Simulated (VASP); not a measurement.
# CaPbCl6 (P1) in VASP: single point with PBEsol

Aim: the single point of CaPbCl6 with PBEsol.

Program: VASP 6.6.1. These are calculated values, not measurements. Logs are shortened: lines on timing, memory, paths and dates and some standing lists are left out, and cuts for length are marked.

## (1) The cell of the first run

The typed cell holds 8 atoms: a = 7.076 Å, b = 7.060 Å, c = 7.044 Å, α = 109.70°, β = 109.75°, γ = 109.97°.

## (2) Single point, PBEsol

The input, INCAR:

```
SYSTEM = CaPbCl6
ALGO = Normal
EDIFF = 1E-6
ENCUT = 500
GGA = PS
GGA_COMPAT = .False.
ISIF = 2
ISMEAR = -1
LASPH = .True.
LCHARG = .False.
LREAL = .False.
LWAVE = .False.
NBANDS = 43
NELM = 120
PREC = Accurate
SIGMA = 0.05
```

The input, KPOINTS:

```
k-points
0
Gamma
  4 4 4
  0 0 0
```

The input, POSCAR:

```
CaPbCl6
1.0
    5.7932735929      3.3335653763      2.3213389720
   -5.7835533838      3.3243394749      2.3106524349
   -0.0036302298     -6.6542175946      2.3104850919
Ca Pb Cl
1 1 6
Direct
    0.0071016065      0.0097977117      0.0058309914
    0.5067709548      0.5098401234      0.5060219885
    0.4638396678      0.2577042354      0.1184682122
    0.2545083376      0.1226018748      0.4638798516
    0.8931749843      0.5524360078      0.7578488456
    0.7593457427      0.8967643236      0.5478545206
    0.5501372846      0.7620549415      0.8937317200
    0.1204996838      0.4671370721      0.2537570403
```

Potentials or basis: VASP PAW PBE potentials, release 64 (Ca_sv, Pb_d, Cl).

Launch:

```sh
$ cat potpaw_PBE.64/Ca_sv/POTCAR potpaw_PBE.64/Pb_d/POTCAR potpaw_PBE.64/Cl/POTCAR > POTCAR
$ mpirun -np 1 vasp_std > vasp.out
```

OUTCAR:

```text
SYSTEM = CaPbCl6
   EDIFF = 1E-6
   ENCUT = 500
   GGA = PS
   ISIF = 2
   ISMEAR = -1
   LASPH = .True.
   LREAL = .False.
   NELM = 120
   PREC = Accurate

 ion  position               nearest neighbor table
   1  0.007  0.010  0.006-   5 2.76   8 2.76   3 2.76   6 2.76   4 2.76   7 2.76   2 3.47   2 3.47

   2  0.507  0.510  0.506-   7 2.55   3 2.55   6 2.55   4 2.55   8 2.55   5 2.55   1 3.47   1 3.47

   3  0.464  0.258  0.118-   2 2.55   1 2.76
   4  0.255  0.123  0.464-   2 2.55   1 2.76
   5  0.893  0.552  0.758-   2 2.55   1 2.76
   6  0.759  0.897  0.548-   2 2.55   1 2.76
   7  0.550  0.762  0.894-   2 2.55   1 2.76
   8  0.120  0.467  0.254-   2 2.55   1 2.76

  LATTYP: Found a triclinic cell.
 ALAT       =     8.1106803589
 B/A-ratio  =     1.4217866415
 C/A-ratio  =     0.8559676676
 COS(alpha) =     0.0000344207
 COS(beta)  =     0.5715344962
 COS(gamma) =     0.7097313371

  Lattice vectors:

 A1 = (   0.0097202091,   6.6579048512,   4.6319914069)
 A2 = (  -5.7799231540,   9.9785570695,   0.0001673430)
 A3 = (   0.0060899793,   0.0036872566,   6.9424764988)

Analysis of symmetry for initial positions (statically):
=====================================================================
 Subroutine PRICEL returns:
 Original cell was already a primitive cell.

 Routine SETGRP: Setting up the symmetry group for a
 triclinic supercell.

 Subroutine GETGRP returns: Found  1 space group operations
 (whereof  1 operations were pure point group operations)
 out of a pool of  2 trial point group operations.

The static configuration has the point symmetry C_1 .

Analysis of symmetry for dynamics (positions and initial velocities):
=====================================================================
 Subroutine PRICEL returns:
 Original cell was already a primitive cell.

 Routine SETGRP: Setting up the symmetry group for a
 triclinic supercell.

 Subroutine GETGRP returns: Found  1 space group operations
 (whereof  1 operations were pure point group operations)
 out of a pool of  2 trial point group operations.

The dynamic configuration has the point symmetry C_1 .

 Subroutine INISYM returns: Found  1 space group operations
 (whereof  1 operations are pure point group operations),
 and found     1 'primitive' translations

----------------------------------------------------------------------------------------

                                     Primitive cell

  volume of cell :     267.4548

  direct lattice vectors                    reciprocal lattice vectors
     5.793273593  3.333565376  2.321338972     0.086206793  0.049931523  0.143938678
    -5.783553384  3.324339475  2.310652435    -0.086552373  0.050078365  0.144090146
    -0.003630230 -6.654217595  2.310485092    -0.000053122 -0.100248077  0.144094109

  length of vectors
     7.075541793  7.059733519  7.043931171     0.175051739  0.175388500  0.175535728

  position of ions in fractional coordinates (direct lattice)
     0.007101607  0.009797712  0.005830991
     0.506770955  0.509840123  0.506021989
     0.463839668  0.257704235  0.118468212
     0.254508338  0.122601875  0.463879852
     0.893174984  0.552436008  0.757848846
     0.759345743  0.896764324  0.547854521
     0.550137285  0.762054941  0.893731720
     0.120499684  0.467137072  0.253757040

  ion indices of the primitive-cell ions
   primitive index   ion index
                 1           1
                 2           2
                 3           3
                 4           4
                 5           5
                 6           6
                 7           7
                 8           8

----------------------------------------------------------------------------------------

 KPOINTS: k-points

Automatic generation of k-mesh.
 Grid dimensions read from file:
 generate k-points for:    4    4    4

 Generating k-lattice:

  Cartesian coordinates                     Fractional coordinates (reciprocal lattice)
     0.021551698  0.012482881  0.035984670     0.250000000  0.000000000 -0.000000000
    -0.021638093  0.012519591  0.036022536     0.000000000  0.250000000  0.000000000
    -0.000013281 -0.025062019  0.036023527     0.000000000  0.000000000  0.250000000

  Length of vectors
     0.043762935  0.043847125  0.043883932

  Shift w.r.t. Gamma in fractional coordinates (k-lattice)
     0.000000000  0.000000000  0.000000000

 Subroutine IBZKPT returns following result:
 ===========================================

 Found     36 irreducible k-points:

 Following reciprocal coordinates:
            Coordinates               Weight
  0.000000  0.000000  0.000000      1.000000
  0.250000  0.000000  0.000000      2.000000
  0.500000  0.000000  0.000000      1.000000
  0.000000  0.250000  0.000000      2.000000
  0.250000  0.250000  0.000000      2.000000
  0.500000  0.250000  0.000000      2.000000
[... 16 lines left out ...]
 -0.000000 -0.250000  0.250000      2.000000
  0.250000 -0.250000  0.250000      2.000000
 [... further k-points ...]
   k-points           NKPTS =     36   k-points in BZ     NKDIM =     36   number of bands    NBANDS=     43
   number of dos      NEDOS =    301   number of ions     NIONS =      8
   total plane-waves  NPLWV = 157464
   dimension x,y,z NGX =    54 NGY =   54 NGZ =   54
   dimension x,y,z NGXF=   108 NGYF=  108 NGZF=  108
   ions per type =               1   1   6
   NGX,Y,Z   is equivalent  to a cutoff of  12.69, 12.72, 12.74 a.u.
   NGXF,Y,Z  is equivalent  to a cutoff of  25.38, 25.43, 25.49 a.u.
 SYSTEM =  CaPbCl6
   PREC   = accura    normal or accurate (medium, high low for compatibility)
   ISTART =      0    job   : 0-new  1-cont  2-samecut
   ICHARG =      2    charge: 1-file 2-atom 10-const
   ISPIN  =      1    spin polarized calculation?
   LNONCOLLINEAR =      F non collinear calculations
   LSORBIT =      F    spin-orbit coupling
   LASPH  =      T    aspherical Exc in radial PAW
   ENCUT  =  500.0 eV  36.75 Ry    6.06 a.u.  12.90 12.87 12.84*2*pi/ulx,y,z
   NELM   =    120;   NELMIN=  2; NELMDL= -5     # of ELM steps
   EDIFF  = 0.1E-05   stopping-criterion for ELM
   LREAL  =      F    real-space projection
   EDIFFG = 0.1E-04   stopping-criterion for IOM
   NSW    =      0    number of steps for IOM
   IBRION =     -1    ionic relax: 0-MD 1-quasi-New 2-CG
   NFREE  =      0    steps in history (QN), initial steepest desc. (CG)
   ISIF   =      2    stress and relaxation
   ISYM   =      2    0-nonsym 1-usesym 2-fastsym
   POTIM  = 0.5000    time-step for ionic-motion
   TEBEG  =    0.0;   TEEND  =   0.0 temperature during run
   PSTRESS=    0.0 pullay stress
   NELECT =      66.0000    total number of electrons
   NUPDOWN=      -1.0000    fix difference up-down
   EMIN   =  10.00;   EMAX   =-10.00  energy-range for DOS
   EFERMI =   0.00;   METHOD = LEGACY
   ISMEAR =    -1;   SIGMA  =   0.05  broadening in eV -4-tet -1-fermi 0-gaus
   EFERMI_NEDOS =   21; number of points for ismear=-14 and -15
   IALGO  =     38    algorithm
   IMIX   =      4    mixing-type and parameters
     AMIX     =   0.40;   BMIX     =  1.00
     AMIX_MAG =   1.60;   BMIX_MAG =  1.00
  volume/ion in A,a.u.               =      33.43       225.61
  Fermi-wavevector in a.u.,A,eV,Ry     =   1.026848  1.940461 14.346202  1.054416
  Thomas-Fermi vector in A             =   2.160762
   LORBIT       =      0    0 simple, 1 ext, 2 COOP (PROOUT), +10 PAW based schemes
   GGA     = PS    functional components
   LHFCALC =     F    Hartree Fock is set to
   AEXX    =    0.0000 exact exchange contribution
   IVDW    =     0    specifies the selected vdW correction
   LEPSILON=     F    determine dielectric tensor
   LRPA    =     F    only Hartree local field effects (RPA)
 non-spin polarized calculation
  energy-cutoff  :      500.00
  volume of cell :      267.45
 maximum number of plane-waves:      6816
 NGX is ok and might be reduce to    54

 number of electron      66.0000001 magnetization

 Free energy of the ion-electron system (eV)
  ---------------------------------------------------
  ext. energy  EPLUGINS =         0.00000000
  ---------------------------------------------------
  free energy    TOTEN  =       -27.99385311 eV

  energy without entropy =      -27.99385306  energy(sigma->0) =      -27.99385308

 E-fermi :  -0.4912     XC(G=0):  -7.4110

 val. band max:       -1.3414237652   @ k =   0.2500   0.2500   0.2500
 cond. band min:       0.2321290184   @ k =   0.0000   0.0000   0.0000
 fundamental gap:      1.5735527835
 Fermi energy:        -0.4911613018

 k-point     1 :       0.0000    0.0000    0.0000
  band No.  band energies     occupation
      1     -39.6624      2.00000
      2     -20.8408      2.00000
      3     -20.7781      2.00000
      4     -20.7780      2.00000
      5     -17.2488      2.00000
      6     -17.2473      2.00000
[... 35 lines left out ...]
     42       6.1378      0.00000
     43       6.1410      0.00000

 k-point     2 :       0.2500    0.0000    0.0000
  band No.  band energies     occupation
      1     -39.6624      2.00000
      2     -20.8446      2.00000
      3     -20.7784      2.00000
      4     -20.7784      2.00000
      5     -17.2456      2.00000
      6     -17.2432      2.00000
[... 35 lines left out ...]
     42       6.1446      0.00000
     43       6.5040      0.00000

 k-point     3 :       0.5000    0.0000    0.0000
  band No.  band energies     occupation
      1     -39.6624      2.00000
      2     -20.8484      2.00000
      3     -20.7789      2.00000
      4     -20.7787      2.00000
      5     -17.2426      2.00000
      6     -17.2390      2.00000
[... 919 lines left out ...]
      6     -17.2464      2.00000
[... 35 lines left out ...]
     42       6.1834      0.00000
     43       6.2045      0.00000

 k-point    24 :       0.2500   -0.2500    0.2500
  band No.  band energies     occupation
      1     -39.6624      2.00000
      2     -20.8446      2.00000
      3     -20.7786      2.00000
      4     -20.7785      2.00000
      5     -17.2461      2.00000
      6     -17.2431      2.00000
[... 35 lines left out ...]
     42       6.1751      0.00000
     43       6.7171      0.00000

 [... further k-points ...]

------------------------ aborting loop because EDIFF is reached ----------------------------------------

  FORCE on cell =-STRESS in cart. coord.  units (eV):
  Direction    XX          YY          ZZ          XY          YZ          ZX
  --------------------------------------------------------------------------------------
  -------------------------------------------------------------------------------------
  Total       -0.0868752     -0.0842164     -0.0557078     -0.0105276     -0.0085410     -0.0197554
  in kB       -0.5204225     -0.5044949     -0.3337152     -0.0630654     -0.0511642     -0.1183439
  external PRESSURE =      -0.4528775 kB  Pullay stress =       0.0000000 kB

 VOLUME and BASIS-vectors are now :
 -----------------------------------------------------------------------------
  energy-cutoff  :      500.00
  volume of cell :      267.45
      direct lattice vectors                 reciprocal lattice vectors
     5.793273593  3.333565376  2.321338972     0.086206793  0.049931523  0.143938678
    -5.783553384  3.324339475  2.310652435    -0.086552373  0.050078365  0.144090146
    -0.003630230 -6.654217595  2.310485092    -0.000053122 -0.100248077  0.144094109

 POSITION                                       TOTAL-FORCE (eV/Angst)
 -----------------------------------------------------------------------------------
     -0.01555      0.01744      0.05260        -0.001552     -0.002027     -0.001333
     -0.01466      0.01706      3.52361         0.001591      0.000643      0.000115
      1.19627      1.61462      1.94591         0.005542      0.005847      0.010811
      0.76368     -1.83077      1.94588         0.002112     -0.006131      0.013916
      1.97661     -0.22895      5.10085         0.008403     -0.005374     -0.015957
     -0.78938      1.86693      5.10062        -0.006331      0.006624     -0.013337
     -1.22353     -1.57984      5.10285        -0.004095     -0.002028     -0.011037
     -2.00455      0.26606      1.94541        -0.005671      0.002445      0.016823
 -----------------------------------------------------------------------------------
    total drift:                               -0.000267      0.000316     -0.000159

  FREE ENERGIE OF THE ION-ELECTRON SYSTEM (eV)
  ---------------------------------------------------
  free  energy   TOTEN  =       -27.9938531069 eV

  energy  without entropy=      -27.9938530623  energy(sigma->0) =      -27.99385308
```

Wall time 7.2 min (1 thread of Intel Xeon 8481C, shared host); peak memory 0.62 GiB.

Results:

```
Free energy            : -27.9939 eV
Pressure               : 0.0 GPa
Largest force          : 0.019 eV/Å
Band gap on the k mesh : 1.57 eV (least direct gap 1.75 eV)
```

Forces in eV/Å, atoms in the order of the input:
```
Ca  -0.002 -0.002 -0.001
Pb   0.002  0.001  0.000
Cl   0.006  0.006  0.011
Cl   0.002 -0.006  0.014
Cl   0.008 -0.005 -0.016
Cl  -0.006  0.007 -0.013
Cl  -0.004 -0.002 -0.011
Cl  -0.006  0.002  0.017
```

Caveat: the PAW data sets were made with another functional, which shifts forces and pressure a little; spin-orbit coupling is left out, which moves the levels of the heavy elements.
